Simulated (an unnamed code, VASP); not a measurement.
## WC: VASP beside the unnamed code

```xyz
2
Lattice="2.9032 0.0000 0.0000 -1.4516 2.5142 0.0000 0.0000 0.0000 2.8307" Properties=species:S:1:pos:R:3 pbc="T T T"
W     0.0000    0.0000    0.0000
C     1.4516    0.8381    1.4154
```

Alike in both runs: functional PBE; dispersion D3(BJ); k mesh 11 × 11 × 9; occupations fermi-dirac, width 0.05 eV; no spin polarisation.

The unnamed code relaxed the structure, and its values are those at the end. VASP's run is a single point on that final structure, the one shown.

|  | VASP | unnamed code |
| --- | --- | --- |
| version | VASP 6.6.1 | unnamed code |
| potentials or method | VASP PAW PBE potentials, release 64 (W_sv, C_h), cutoff 1300 eV | plane waves, PAW |
| valence electrons in the cell | 18 | 18 |

```tsv
	VASP	unnamed code	unnamed code less VASP
pressure (GPa)	1.2	0.0	-1.17
```

Neither program's run includes spin-orbit coupling.
